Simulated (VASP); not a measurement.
A run of VASP 6.6.1 is set up as follows.

File INCAR:

```
SYSTEM = MgO
PREC = Accurate
ENCUT = 600
EDIFF = 1E-8
ISMEAR = 0
SIGMA = 0.01
LREAL = .False.
LASPH = .True.
NELM = 80
ALGO = Normal
ISIF = 3
LWAVE = .False.
LCHARG = .False.
GGA = PS
NBANDS = 11
IBRION = 6
NFREE = 2
POTIM = 0.015
NSW = 1
```

The input KPOINTS:

```
Automatic mesh
0
Gamma
  8 8 8
  0 0 0
```

File POSCAR:

```
MgO
1.0
    0.0000000000      2.2877000000      2.2877000000
    2.2877000000      0.0000000000      2.2877000000
    2.2877000000      2.2877000000      0.0000000000
Mg O
1 1
Direct
    0.0000000000      0.0000000000      0.0000000000
    0.2500000000      0.2500000000      0.2500000000
```

Potentials or basis: VASP PAW PBE potentials, release 64 (Mg, O).

Run with:

```console
$ cat potpaw_PBE.64/Mg/POTCAR potpaw_PBE.64/O/POTCAR > POTCAR
$ mpirun -np 1 vasp_std > vasp.out
```

Question: What does it give for the elastic constants C11, C12, C44?

Answer: 146, 107, 81 GPa.

Question: What does it give for the Voigt bulk modulus?

Answer: 120 GPa.

Question: What does it give for the highest phonon frequency at Γ, LO-TO splitting left out?

Answer: 498 cm⁻¹.

Elastic tensor in Voigt notation (GPa, in the Cartesian axes of the cell as first typed):
```
146 107 107   0   0   0
107 146 107   0   0   0
107 107 146   0   0   0
  0   0   0  81   0   0
  0   0   0   0  81   0
  0   0   0   0   0  81
```

Caveat: the PAW data sets were made with another functional, which shifts forces and pressure a little.

Cost: the PBEsol elastic-constant run behind this (2 atoms in its input) took 5.4 min of wall time on one MPI rank of AMD EPYC 7R13 (Zen 3). The host was shared, so the time is rough.
